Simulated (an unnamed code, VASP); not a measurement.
Two plane-wave programs on Pt

Contents of INCAR:

```
PREC     = Accurate       # precision mode
ENCUT    = 520            # plane-wave cutoff, eV
EDIFF    = 1E-6           # SCF threshold, eV
ISMEAR   = 0              # smearing method
SIGMA    = 0.15           # smearing width, eV
LREAL    = False          # projectors in reciprocal space
LASPH    = True           # aspherical terms in the spheres
NELM     = 100            # most SCF steps
ALGO     = Normal         # electronic algorithm
ISIF     = 2              # what is computed and relaxed
LWAVE    = False          # write WAVECAR
LCHARG   = False          # write CHGCAR
NBANDS   = 11             # bands
```

KPOINTS

```
Automatic mesh
0
Gamma
  22 22 22
```

The input POSCAR:

```
Pt
1.0
    0.0000000000      1.8716484915      2.0219418654
    1.8716484915      0.0000000000      2.0219418654
    1.8716484915      1.8716484915      0.0000000000
Pt
1
Direct
    0.0000000000      0.0000000000      0.0000000000
```

Input for the unnamed code:

```yaml
crystal:
  lattice:
    - [0.0, 1.8716484915, 2.0219418654]
    - [1.8716484915, 0.0, 2.0219418654]
    - [1.8716484915, 1.8716484915, 0.0]
  atoms:
    - { symbol: Pt, position: [0.0, 0.0, 0.0] }
basis:
  ecutwfc: 420
kpoints:
  mp_grid: { grid: [22, 22, 22] }
hamiltonian:
  xc: lda
  pseudopotentials: { kind: paw, paw: { folder: soft_1 } }
scf:
  occupations: { method: gaussian, width: 0.15 }
output:
  forces: true
  stress: true
  eigenvalues: true
  write_density: true
  write_potential: true
  elf: true
  volumetric_format: npy
```

Alike in both runs: task single point; functional LDA; k mesh 22 × 22 × 22; occupations gaussian, width 0.15 eV; no spin polarisation.

|  | VASP | unnamed code |
| --- | --- | --- |
| version | VASP 6.6.1 | unnamed code |
| potentials or method | VASP PAW LDA potentials, release 64 (Pt), cutoff 520 eV | scalar-relativistic, plane waves, PAW |
| valence electrons in the cell | 10 | 18 |

```tsv
	VASP	unnamed code	unnamed code less VASP
gap on the k mesh at the Fermi level (eV)	none	none	-
pressure (GPa)	16.0	15.0	-0.95
traceless stress, the component that is largest in VASP (GPa)	-8.50	-8.49	+0.004
```

LDA's correlation is that of Perdew and Zunger in VASP and of Perdew and Wang (1992) in the unnamed code. A gap of «none» marks a metal or a gap that the smearing closes. VASP's potentials hold 10 valence electrons a cell and the unnamed code's 18, so a difference there can come from the potentials and not from the codes.

Spin-orbit coupling is off throughout.

Run times:

- unnamed code: 6.7 s of wall time on 1 thread of an Intel Xeon 6975P-C (Granite Rapids), started by `dft run input.yaml --threads 1 --pin off --max-ram 2048MiB --backend cpu --events-out ev --progress --plain --runs-dir out`.

Each run was timed once on a shared host, so it is rough. A run may also have computed things that aren't shown. The unnamed code was a development build. These times show the scale of the cost.
